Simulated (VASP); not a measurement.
Runs of VASP 6.6.1 on InO. The cell holds a slab with vacuum, 4 atoms: a = 3.454 Å, b = 3.454 Å, c = 15.877 Å, α = 90.00°, β = 90.00°, γ = 120.00°. 

```tsv
level	k mesh	cutoff (eV)	smearing	grid for exact exchange (PRECFOCK)	share of exact exchange	gap on the mesh (eV)	largest force (eV/Å)
PBE-based global hybrid with 10 % exact exchange	5 × 5 × 1	520	fermi-dirac 0.05 eV	Normal	0.1	1.02	0.23
PBE	5 × 5 × 1	600	fermi-dirac 0.05 eV	-	-	0.45	0.02
PBE-based global hybrid with 15 % exact exchange	5 × 5 × 1	520	fermi-dirac 0.05 eV	Normal	0.15	(a)	0.34
PBEsol	5 × 5 × 2	600	fermi-dirac 0.03 eV	-	-	0.41	0.25
PBE	5 × 5 × 2	600	fermi-dirac 0.03 eV	-	-	0.45	0.01
```

Alike in all rows: task single point; potentials or basis VASP PAW PBE potentials, release 64 (In_d, O); no spin polarisation; cell as given.

Q: Fill in the values left out.

A: (a) 1.32.

Caveats: all runs use coarse meshes; there is no dipole correction, which matters where the two faces differ; spin-orbit coupling is left out, which moves the levels of the heavy elements; the PAW data sets were made with another functional, which shifts forces and pressure a little (at least some runs).

A k mesh can miss the band edges, and the runs leave out spin-orbit coupling on In.

Run times: 5 timed runs behind this (inputs of 4 atoms) needed 49 s to 15 min of wall time each (median 1.7 min), on one MPI rank of various AMD EPYC and Intel Xeon processors. For example: PBE single point (2 runs), 49 to 89 s each; PBEsol single point, 1.7 min. The times give a sense of scale, and aren't a controlled comparison. The hosts were shared with other jobs.
